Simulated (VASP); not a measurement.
# Ga4CN4: single point with PBE

The system is Ga4CN4, a slab with vacuum.

```
Ga N C
1.0
     3.21865    0.00000    0.00000
     0.00000    5.24349    0.00000
     0.00000    0.00000   19.19108
Ga N C
4 4 1
Direct
  0.00000 0.00087 0.20843
  0.50000 0.50087 0.25685
  0.50000 0.99186 0.36102
  0.00000 0.46232 0.38971
  0.00000 0.62413 0.20843
  0.50000 0.12413 0.25685
  0.50000 0.62145 0.36028
  0.00000 0.11552 0.40076
  0.16667 0.44886 0.49740
```

| Property | Result |
| --- | --- |
| Program | VASP 6.6.1 |
| Task | single point |
| Functional | PBE |
| Potentials or basis | VASP PAW PBE potentials, release 64 (Ga_d, N, C) |
| Cutoff | 520 eV |
| k mesh | 8 × 5 × 1 |
| Occupations | gaussian, width 0.05 eV |
| Spin | collinear spin |
| Starting moments | [0.0, 0.0, 0.0, 0.0, 0.0, 0.0, 0.0, 0.0, 2.0] μB |

```json
{
 "Largest force": "2.488 eV/Å",
 "Band gap on the k mesh": "0.16 eV (least direct gap 0.33 eV)",
 "Net moment": "2.00 μB per cell",
 "Site moments": "Ga +0.01, +0.07 (each value once); N +0.02, -0.00, +0.08, -0.02; C +0.91 μB",
 "Valence electrons inside the program's atomic spheres": "Ga 11.64, 11.76, 11.83, 11.97; N 3.62, 3.68, 3.73, 3.70; C 2.04"
}
```

Forces in eV/Å, atoms in the order of the input:
```
Ga  -0.010 -1.739  1.780
Ga   0.010  1.061 -1.448
Ga  -0.037 -0.473  0.062
Ga  -0.043  1.172  0.760
N    0.012  0.565  0.610
N    0.026  0.255 -0.705
N    0.219  0.048 -1.026
N    0.086 -0.350 -0.050
C   -0.262 -0.540  0.017
```

Levels at points of the mesh, in eV from the valence-band top:
Spin up:
| k point | band 35 | band 36 | band 37 | band 38 | band 39 | band 40 | band 41 | band 42 | band 43 | band 44 |
| --- | --- | --- | --- | --- | --- | --- | --- | --- | --- | --- |
| (0.00, 0.00, 0.00) | -1.31 | -1.24 | -0.45 | -0.41 | -0.23 | 0.44 | 0.92 | 3.08 | 4.20 | 4.47 |
| (0.50, 0.00, 0.00) | -2.14 | -1.93 | -1.40 | -1.02 | -0.78 | 0.25 | 1.69 | 4.75 | 4.77 | 5.33 |
Spin down:
```csv
k point,band 33,band 34,band 35,band 36,band 37,band 38,band 39,band 40,band 41,band 42
"(0.00, 0.00, 0.00)",-1.55,-1.36,-1.28,-0.74,-0.38,0.23,1.13,1.41,3.09,3.26
"(0.50, 0.00, 0.00)",-3.24,-2.93,-1.87,-1.60,-0.81,0.20,1.25,1.66,1.87,4.79
```

It took 12 min on 4 MPI ranks on Oxide Virtual Turin-like Processor, with other jobs on the host, peak memory 0.79 GiB a rank.
